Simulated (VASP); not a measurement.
## ScAl3: single point with LDA

Crystal: ScAl3.

```
Sc Al
1.0
    -2.01280    2.01280    4.42320
     2.01280   -2.01280    4.42320
     2.01280    2.01280   -4.42320
Sc Al
1 3
Direct
  0.00000 0.00000 0.00000
  0.75000 0.25000 0.50000
  0.25000 0.75000 0.50000
  0.50000 0.50000 0.00000
```

```json
{
 "Program": "VASP 6.6.1",
 "Task": "single point",
 "Functional": "LDA",
 "Potentials or basis": "VASP PAW LDA potentials, release 64 (Sc_sv, Al)",
 "Cutoff": "500 eV",
 "k mesh": "3 × 3 × 3",
 "Occupations": "fermi-dirac, width 0.15 eV",
 "Spin": "no spin polarisation"
}
```

* Pressure: -4.8 GPa
* Band gap on the k mesh: zero (bands 10 and 11 overlap by 1.11 eV)

Stress tensor (GPa, compression positive):
```
-3.73  0.00  0.00
 0.00 -3.73  0.00
 0.00  0.00 -6.95
```

Levels at points of the mesh, in eV from the Fermi level:
```tsv
k point	band 6	band 7	band 8	band 9	band 10	band 11	band 12	band 13	band 14	band 15
(0.00, 0.00, 0.00)	-2.62	-2.27	-1.04	-1.04	-0.90	1.27	1.55	1.55	1.72	2.31
```

It took 15 s on 1 thread of Intel Xeon 8481C (shared host), peak memory 0.18 GiB.

Caveat: the k points lie up to 0.57 Å⁻¹ apart, too coarse for converged energies and pressures of a metal.
